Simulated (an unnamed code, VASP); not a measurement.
# BP: VASP beside the unnamed code

```
B P
1.0
     0.00000    2.26900    2.26900
     2.26900    0.00000    2.26900
     2.26900    2.26900    0.00000
B P
1 1
Direct
  0.00000 0.00000 0.00000
  0.25000 0.25000 0.25000
```

Alike in both runs: task single point; functional LDA; k mesh 6 × 6 × 6; occupations gaussian, width 0.1 eV; no spin polarisation.

```csv
,VASP,unnamed code
version,VASP 6.6.1,unnamed code
potentials or method,"VASP PAW LDA potentials, release 64 (B, P), cutoff 500 eV","scalar-relativistic, plane waves, PAW"
valence electrons in the cell,8,8
```

The unnamed code gave:

- gap on the k mesh at the Fermi level (eV): 1.30
- least direct gap on the mesh (eV): 3.37
- pressure (GPa): -5.1

Q: Estimate VASP's values.

A: gap on the k mesh at the Fermi level (eV): 1.30; least direct gap on the mesh (eV): 3.38; pressure (GPa): -5.2.

LDA's correlation is that of Perdew and Zunger in VASP and of Perdew and Wang (1992) in the unnamed code.

Run times:

- unnamed code: 0.18 s of wall time on 4 threads of an Intel Xeon 6975P-C (Granite Rapids), started by `dft run input.yaml --threads 4 --pin off --max-ram 10240MiB --backend cpu --events-out ev --progress --plain --runs-dir out`.

Each time is that of a single run on a host shared with other jobs, which can slow it. A time includes anything else that the run computed. The unnamed code was a development build. These times show the scale of the cost.
